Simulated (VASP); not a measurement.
**Ba2TeS: single point with PBE**

Ba2TeS:

```
CELL_PARAMETERS angstrom
4.79268 0.00000 0.00000
0.00000 4.79268 0.00000
0.00000 0.00000 6.78397
ATOMIC_POSITIONS crystal
S 0.00000 0.00000 0.00000
Ba 0.00000 0.00000 0.50000
Ba 0.50000 0.50000 0.00000
Te 0.50000 0.50000 0.50000
```

| Property | Result |
| --- | --- |
| Program | VASP 6.6.1 |
| Task | single point |
| Functional | PBE |
| Potentials or basis | VASP PAW PBE potentials, release 64 (S, Ba_sv, Te) |
| Cutoff | 500 eV |
| k mesh | 6 × 6 × 4 |
| Occupations | gaussian, width 0.01 eV |
| Spin | no spin polarisation |

The pressure is 0.4 GPa and the band gap on the k mesh is 1.70 eV.

Levels at points of the mesh, in eV from the valence-band top:
```csv
k point,band 14,band 15,band 16,band 17,band 18,band 19
"(0.00, 0.00, 0.00)",-0.03,0.00,0.00,1.70,2.97,3.29
"(0.50, 0.00, 0.00)",-0.86,-0.71,-0.59,3.68,4.37,4.44
"(0.50, 0.50, 0.00)",-0.30,-0.30,-0.27,1.77,1.77,4.70
"(0.00, 0.00, 0.50)",-0.30,-0.21,-0.21,2.03,2.73,3.82
"(0.50, 0.00, 0.50)",-1.06,-0.99,-0.92,4.52,4.82,4.86
"(0.50, 0.50, 0.50)",-0.85,-0.68,-0.68,3.47,3.47,4.06
```

Run time: 90 s on 1 thread of Intel(R) Xeon(R) Processor (Emerald Rapids) (shared host), peak memory 0.31 GiB.

Caveat: spin-orbit coupling is left out, which moves the levels of the heavy elements. A k mesh can miss the band edges.
